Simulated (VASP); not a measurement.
Here is a VASP 6.6.1 calculation.

INCAR

```
PREC     = Accurate       # precision mode
ENCUT    = 520            # plane-wave cutoff, eV
EDIFF    = 1E-6           # SCF threshold, eV
ISMEAR   = -1             # smearing method
SIGMA    = 0.01           # smearing width, eV
LREAL    = Auto         
LASPH    = True           # aspherical terms in the spheres
NELM     = 120            # most SCF steps
ALGO     = Normal         # electronic algorithm
ISIF     = 2              # what is computed and relaxed
LWAVE    = False          # write WAVECAR
LCHARG   = False          # write CHGCAR
GGA      = PE             # functional
NELECT   = 125.0        
NBANDS   = 82             # bands
GGA_COMPAT= False
```

KPOINTS

```
Automatic mesh
0
Gamma
  1 1 1
  0.25 0.25 0.25
```

File POSCAR:

```
AlSi15C15
1.0
    6.1879230200      0.0000000589      0.0000000000
   -3.0939615610      5.3588985106      0.0000000000
    0.0000000000      0.0000000000     10.1287833700
Si Al C
15 1 15
Direct
    0.3378850360      0.1698257345      0.9361271184
    0.0234815403      0.0405501601      0.6712938114
   -0.0074575169     -0.0071432056      0.1870887488
    0.3353694694      0.6682948313      0.9364356448
    0.1565125567      0.8382939930      0.4356915447
    0.0024594803      0.5111353689      0.6840221964
   -0.0036677279      0.4914730461      0.1900171702
    0.8349315992      0.1698239743      0.9360301986
    0.6631414919      0.3367507599      0.4410527116
    0.5058103720      0.0069105349      0.6849711043
    0.4948216070     -0.0054858948      0.1884487984
    0.8382546373      0.6742154181      0.9328655378
    0.6734829212      0.8272707786      0.4393581230
    0.5099944088      0.5098277512      0.6829194872
    0.4892162696      0.4921881250      0.1892814722
    0.1457775766      0.2854281566      0.4565347387
    0.3479329841      0.1780829130      0.7528600919
    0.1542041892      0.3184971509      0.2496436869
    0.0011483934      0.0027826429     -0.0007091594
    0.3386680255      0.6720458446      0.7494387006
    0.1611210411      0.8264283361      0.2466532403
   -0.0067160540      0.5035575301      0.5015983585
   -0.0001192482      0.5026036231      0.0004399337
    0.8376430302      0.1787909135      0.7518257487
    0.6605122910      0.3302224871      0.2507300742
    0.4974831927     -0.0015772990      0.4989948872
    0.5007177135      0.0018044271      0.0012273821
    0.8475978655      0.6893359553      0.7452268378
    0.6555966814      0.8260221225      0.2472241104
    0.5045195769      0.5031366784      0.5017711588
    0.5024569268      0.5027638545      0.0000916673
```

Potentials or basis: VASP PAW PBE potentials, release 64 (Si, Al, C).

Run with:

```sh
$ cat potpaw_PBE.64/Si/POTCAR potpaw_PBE.64/Al/POTCAR potpaw_PBE.64/C/POTCAR > POTCAR
$ mpirun -np 1 vasp_std > vasp.out
```

(1) Predict the largest force.

Results:

(1) 0.767 eV/Å.

Caveat: the k points lie up to 0.59 Å⁻¹ apart, too coarse for converged energies and pressures of a metal; the cell carries a net charge on a neutralising background, which shifts energy and pressure; an odd number of electrons without spin polarisation forces a metal; a magnetic or distorted state may lie lower.

The PBE single point behind this (31 atoms in its input) needed 4.8 min of wall time on one MPI rank of Intel Xeon 8481C. The host was shared with other jobs.
